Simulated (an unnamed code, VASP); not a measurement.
One calculation of Al, two programs

```
CELL_PARAMETERS angstrom
2.94989 0.00000 0.00000
0.00000 2.94989 0.00000
0.00000 0.00000 25.81085
ATOMIC_POSITIONS crystal
Al 0.00000 0.00000 0.55039
Al 0.50000 0.50000 0.62437
Al 0.00000 0.00000 0.69823
Al 0.50000 0.50000 0.77353
```

Alike in both runs: task single point; functional LDA; k mesh 12 × 12 × 1; occupations methfessel-paxton of order 1, width 0.1 eV; no spin polarisation.

|  | VASP | unnamed code |
| --- | --- | --- |
| version | VASP 6.6.1 | unnamed code |
| potentials or method | VASP PAW LDA potentials, release 64 (Al), cutoff 400 eV | scalar-relativistic, plane waves, PAW |
| valence electrons in the cell | 12 | 12 |

```csv
,VASP,unnamed code,unnamed code less VASP
gap on the k mesh at the Fermi level (eV),none,none,-
rms of the force components (eV/Å),0.054,0.051,-0.0023
```

LDA's correlation is that of Perdew and Zunger in VASP and of Perdew and Wang (1992) in the unnamed code. Atom by atom the forces differ by 0.003 eV/Å (rms over components). A gap of «none» marks a metal or a gap that the smearing closes.

How long it took:

- unnamed code: 1.8 s of wall time on 4 threads of an AMD EPYC 9R45 (Zen 5), started by `dft run input.yaml --threads 4 --pin off --max-ram 10240MiB --backend cpu --events-out ev --progress --plain --runs-dir out`.

Each run was timed once on a host shared with other jobs, which can slow it. A time includes anything else that the run computed. The unnamed code was a development build. These times show the scale of the cost.
